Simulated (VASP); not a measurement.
A run of VASP 6.6.1 is set up as follows.

INCAR

```
SYSTEM = K3SeF
  PREC = Accurate
  ENCUT = 520
  EDIFF = 1E-8
  ISMEAR = 0
  SIGMA = 0.01
  LREAL = .False.
  LASPH = .True.
  NELM = 100
  ALGO = Normal
  ISIF = 2
  LWAVE = .False.
  LCHARG = .False.
  GGA = CA
  NBANDS = 28
  IBRION = 8
  NSW = 1
  LEPSILON = .True.
```

KPOINTS

```
Automatic mesh
0
Gamma
  6 6 6
  0 0 0
```

The input POSCAR:

```
K3SeF
1.0
    5.0567000000      0.0000000000      0.0000000000
    0.0000000000      5.0567000000      0.0000000000
    0.0000000000      0.0000000000      5.0567000000
Se F K
1 1 3
Direct
    0.0000000000      0.0000000000      0.0000000000
    0.5000000000      0.5000000000      0.5000000000
    0.5000000000      0.5000000000      0.0000000000
    0.5000000000      0.0000000000      0.5000000000
    0.0000000000      0.5000000000      0.5000000000
```

Potentials or basis: VASP PAW LDA potentials, release 64 (Se, F, K_sv).

Command:

```console
$ cat potpaw_LDA.64/Se/POTCAR potpaw_LDA.64/F/POTCAR potpaw_LDA.64/K_sv/POTCAR > POTCAR
$ mpirun -np 1 vasp_std > vasp.out
```

**Question.** Predict the electronic dielectric tensor (diagonal).

**Answer.** 3.56.

**Question.** Predict the Born charges (mean of the diagonal).

**Answer.** Se -2.10; F -1.32; K +1.14 e.

**Question.** Estimate the highest phonon frequency at Γ, LO-TO splitting left out.

**Answer.** 260 cm⁻¹.

Phonon frequencies in cm⁻¹ (negative: imaginary):
| q point | frequencies |
| --- | --- |
| (0.000, 0.000, 0.000) | 0 0 0 56 56 56 65 65 65 135 135 135 260 260 260 |

Caveat: the cell stands under pressure or tension, which shifts response properties.

Timing: the LDA phonon run behind this took 27 min (wall time) on one MPI rank of AMD EPYC 9R45 (Zen 5). The host was shared with other jobs.
